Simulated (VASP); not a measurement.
AlFe3B, 5 atoms in the cell. It takes space group Pm-3m (No. 221, cubic). Conventional cell: a = 3.822 Å, b = 3.822 Å, c = 3.822 Å, α = 90.00°, β = 90.00°, γ = 90.00°. Within 3.6 Å of Al (site symmetry m-3m) lie 12 Fe at 2.70 Å and 8 B at 3.31 Å. Within 2.5 Å of Fe (site symmetry 4/mmm) lie 2 B at 1.91 Å. B (site symmetry m-3m) has 6 Fe at 1.91 Å within 2.5 Å. 

```yaml
Program: VASP 6.6.1
Task: relaxation of cell and atoms
Functional: PBE
Potentials_or_basis: VASP PAW PBE potentials, release 64 (Al, Fe, B)
Cutoff: 600 eV
k_mesh: 10 × 10 × 10
Occupations: gaussian, width 0.1 eV
Spin: no spin polarisation
Dipole_correction: no
Further_INCAR_settings: ALGO = Fast; EDIFF = 1e-06; IBRION = 2; EDIFFG = -0.01; NSW = 80; ISIF = 3
```

Potentials or basis: VASP PAW PBE potentials, release 64 (Al, Fe, B).

Run with:

```console
$ cat potpaw_PBE.64/Al/POTCAR potpaw_PBE.64/Fe/POTCAR potpaw_PBE.64/B/POTCAR > POTCAR
$ mpirun -np 1 vasp_std > vasp.out
```

Hardware: 1 thread of Intel(R) Xeon(R) 6975P-C (Granite Rapids) (shared host).

Problem. Estimate the wall time of this run.

Solution. It took 100 s on 1 thread of Intel(R) Xeon(R) 6975P-C (Granite Rapids), with other jobs on the host, peak memory 0.24 GiB. Counts: scf iterations 51, k points 56, ion steps 3.
